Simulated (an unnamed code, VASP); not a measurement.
**Two plane-wave programs on PbO**

```
CELL_PARAMETERS angstrom
4.03424 0.00000 0.00000
0.00000 6.41916 0.00000
0.00000 0.00000 26.80578
ATOMIC_POSITIONS crystal
Pb 0.00000 0.03297 0.28206
Pb 0.50000 0.50975 0.29425
Pb 0.00000 0.44033 0.40996
Pb 0.50000 0.92893 0.40628
Pb 0.00000 0.85769 0.52529
Pb 0.50000 0.34242 0.52274
Pb 0.00000 0.19173 0.63353
Pb 0.50000 0.67433 0.65243
O 0.00000 0.34442 0.31819
O 0.50000 0.56379 0.37527
O 0.00000 0.77868 0.42993
O 0.50000 0.99887 0.48809
O 0.00000 0.20000 0.54765
O 0.50000 0.39295 0.60752
O 0.00000 0.60784 0.67922
O 0.50000 0.93420 0.60491
```

Alike in both runs: functional PBE; dispersion D3(BJ); k mesh 7 × 4 × 1; occupations gaussian, width 0.05 eV; no spin polarisation.

The unnamed code relaxed the structure, and its values are those at the end. VASP's run is a single point on that final structure, the one shown.

|  | VASP | unnamed code |
| --- | --- | --- |
| version | VASP 6.6.1 | unnamed code |
| potentials or method | VASP PAW PBE potentials, release 64 (Pb_d, O), cutoff 520 eV | scalar-relativistic, plane waves, PAW |
| valence electrons in the cell | 160 | 160 |

VASP gave:

| Quantity | Value |
| --- | --- |
| gap on the k mesh at the Fermi level (eV) | none |
| rms of the force components (eV/Å) | 0.016 |

Estimate the unnamed code's values.

gap on the k mesh at the Fermi level (eV): none; rms of the force components (eV/Å): 0.003.

A gap of «none» marks a metal or a gap that the smearing closes. The unnamed code's warnings: xc potential rough in thin density.

Spin-orbit coupling is off throughout.

Run times:

|  | unnamed code | VASP |
| --- | --- | --- |
| wall time | 15 min | not given |
| run on | 4 threads | 1 core |
| processor | Arm Neoverse V2 | AMD EPYC 9R45 (Zen 5) |
| launch command | `dft run input.yaml --threads 4 --pin off --max-ram 10240MiB --backend cpu --events-out ev --progress --plain --runs-dir out` | `mpirun -np 1 vasp_std > vasp.out` |

Each run was timed once on a host shared with other jobs, which can slow it. The unnamed code's time covers its whole relaxation, of 26 steps. The unnamed code was a development build. These times show the scale of the cost.
